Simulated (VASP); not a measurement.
**TiC: single point with PBEsol**

TiC:

```
CELL_PARAMETERS angstrom
0.00000 2.14646 2.14646
2.14646 0.00000 2.14646
2.14646 2.14646 0.00000
ATOMIC_POSITIONS crystal
Ti 0.00000 0.00000 0.00000
C 0.50000 0.50000 0.50000
```

```json
{"Program": "VASP 6.6.1", "Task": "single point", "Functional": "PBEsol", "Potentials or basis": "VASP PAW PBE potentials, release 64 (Ti_sv, C)", "Cutoff": "600 eV", "k mesh": "16 × 16 × 16", "Occupations": "gaussian, width 0.1 eV", "Spin": "no spin polarisation", "Dipole correction": "no", "Further INCAR settings": "ALGO = Normal; EDIFF = 1e-06; NBANDS = 15"}
```

The pressure is 0.2 GPa and the band gap on the k mesh is zero (bands 8 and 9 overlap by 1.09 eV).

Levels at points of the mesh, in eV from the Fermi level:
| k point | band 4 | band 5 | band 6 | band 7 | band 8 | band 9 | band 10 | band 11 | band 12 | band 13 |
| --- | --- | --- | --- | --- | --- | --- | --- | --- | --- | --- |
| (0.00, 0.00, 0.00) | -32.35 | -12.48 | 0.68 | 0.68 | 0.68 | 1.75 | 1.75 | 1.75 | 1.79 | 1.79 |
| (0.50, 0.00, 0.00) | -32.41 | -8.83 | -5.99 | -2.97 | -2.97 | 3.04 | 3.04 | 4.27 | 8.32 | 8.49 |
| (0.50, 0.50, 0.00) | -32.54 | -10.16 | -3.45 | -1.74 | 0.01 | 0.01 | 2.85 | 3.67 | 3.67 | 6.13 |

Wall time 42 s on 1 thread of Intel(R) Xeon(R) Processor (Emerald Rapids) (shared host), peak memory 0.18 GiB.

Caveat: the PAW data sets were made with another functional, which shifts forces and pressure a little.
